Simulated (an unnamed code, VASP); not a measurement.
**Two plane-wave programs on Al3SiNi**

```
Al Si Ni
1.0
     4.69237    0.00000    0.00000
     0.00000    4.69237    0.00000
     0.00000    0.00000    4.69237
Al Si Ni
3 1 1
Direct
  0.00000 0.50000 0.50000
  0.50000 0.50000 0.00000
  0.50000 0.00000 0.50000
  0.50000 0.50000 0.50000
  0.00000 0.00000 0.00000
```

Change from the starting cell: species swapped into the Mn3GaC type (Pm-3m, No. 221).

Alike in both runs: functional PBE; k mesh 8 × 8 × 8; occupations gaussian, width 0.1 eV; no spin polarisation.

The unnamed code relaxed the structure, and its values are those at the end. VASP's run is a single point on that final structure, the one shown.

```csv
,VASP,unnamed code
version,VASP 6.6.1,unnamed code
potentials or method,"VASP PAW PBE potentials, release 64 (Al, Si, Ni)","scalar-relativistic, plane waves, PAW"
plane-wave cutoff (eV),520,420
valence electrons in the cell,23,31
```

|  | VASP | unnamed code | unnamed code less VASP |
| --- | --- | --- | --- |
| gap on the k mesh at the Fermi level (eV) | none | none | - |
| pressure (GPa) | 0.0 | 0.0 | +0.01 |

A gap of «none» marks a metal or a gap that the smearing closes. With one functional, cell and mesh, what is left measures potentials, basis and numerics. VASP's potentials hold 23 valence electrons a cell and the unnamed code's 31, so a difference there can come from the potentials and not from the codes.

Cost of the runs:

- unnamed code: 14 s of wall time on 1 thread of an Intel Xeon 6975P-C (Granite Rapids), started by `dft run input.yaml --threads 1 --pin off --max-ram 2560MiB --backend cpu --events-out ev --progress --plain --runs-dir out`.

Each run was timed once on a shared host, so it is rough. The unnamed code's time covers its whole relaxation, of 4 steps. The unnamed code was a development build.
